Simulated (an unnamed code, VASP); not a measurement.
# One calculation of CuO2, two programs

Contents of INCAR:

```
  PREC = Accurate
  ENCUT = 520
  EDIFF = 1E-6
  ISMEAR = 0
  SIGMA = 0.1
  LREAL = False
  LASPH = True
  NELM = 150
  ALGO = Normal
  ISIF = 2
  LWAVE = False
  LCHARG = True
  ISPIN = 2
  MAGMOM = 0 0 0.38 0.38 0 0
  LORBIT = 11
  LMAXMIX = 4
  GGA = PS
  LELF = True
  LVHAR = True
  NBANDS = 36
```

The input KPOINTS:

```
regular mesh
0
Gamma
  7 7 4
```

Contents of POSCAR:

```
CuO2
1.0
    1.4126150000     -5.2107470000      0.0000000000
    1.4126150000      5.2107470000      0.0000000000
    0.0000000000      0.0000000000      4.3434240000
Cu O
2 4
Direct
    0.8327470000      0.1672530000      0.2500000000
    0.1672530000      0.8327470000      0.7500000000
    0.4485140000      0.5514860000      0.2500000000
    0.5514860000      0.4485140000      0.7500000000
    0.2110300000      0.7889700000      0.2500000000
    0.7889700000      0.2110300000      0.7500000000
```

Input for the unnamed code:

```yaml
crystal:
  lattice:
    - [1.412615, -5.210747, 0.0]
    - [1.412615, 5.210747, 0.0]
    - [0.0, 0.0, 4.343424]
  atoms:
    - { symbol: Cu, position: [0.832747, 0.167253, 0.25] }
    - { symbol: Cu, position: [0.167253, 0.832747, 0.75] }
    - { symbol: O, position: [0.448514, 0.551486, 0.25], spin: 0.38 }
    - { symbol: O, position: [0.551486, 0.448514, 0.75], spin: 0.38 }
    - { symbol: O, position: [0.21103, 0.78897, 0.25] }
    - { symbol: O, position: [0.78897, 0.21103, 0.75] }
basis:
  ecutwfc: 420
kpoints:
  mp_grid: { grid: [7, 7, 4] }
hamiltonian:
  xc: pbesol
scf:
  occupations: { method: gaussian, width: 0.1 }
output:
  forces: true
  stress: true
  eigenvalues: true
  populations: true
magnetization:
  spin_polarized: true
```

Alike in both runs: task single point; functional PBEsol; k mesh 7 × 7 × 4; occupations gaussian, width 0.1 eV; collinear spin.

|  | VASP | unnamed code |
| --- | --- | --- |
| version | VASP 6.6.1 | unnamed code |
| potentials or method | VASP PAW PBE potentials, release 64 (Cu, O) | scalar-relativistic, plane waves, PAW |
| plane-wave cutoff (eV) | 520 | 420 |
| valence electrons in the cell | 46 | 62 |

VASP gave:

| Item | Value |
| --- | --- |
| gap on the k mesh at the Fermi level (eV) | none |
| pressure (GPa) | -7.9 |
| traceless stress, the component that is largest in VASP (GPa) | -0.83 |
| rms of the force components (eV/Å) | 0.163 |
| net moment per atom (μB) | 0.00 |
| size of the moment on the site where the two differ most (μB) | 0.00 |

Estimate the unnamed code's values.

gap on the k mesh at the Fermi level (eV): none; pressure (GPa): -8.3; traceless stress, the component that is largest in VASP (GPa): -2.16; rms of the force components (eV/Å): 0.232; net moment per atom (μB): 0.10; size of the moment on the site where the two differ most (μB): 0.34.

VASP's potentials were made for PBE, not for PBEsol. Site moments also hang on the region over which each program counts them. Atom by atom the forces differ by 0.078 eV/Å (rms over components). A gap of «none» marks a metal or a gap that the smearing closes. The functional is the same, so the differences come from potentials, cutoffs and numerics. VASP's potentials hold 46 valence electrons a cell and the unnamed code's 62, so a difference there can come from the potentials and not from the codes.

The k mesh is coarse, so the values compare programs but aren't converged.

Run times:

- unnamed code: 48 s of wall time on 1 thread of an Arm Neoverse V1, started by `dft run input.yaml --threads 1 --pin off --max-ram 2560MiB --backend cpu --events-out ev --progress --plain --runs-dir out`.

Each run was timed once on a shared host, so it is rough. A time includes anything else that the run computed. The unnamed code was a development build.
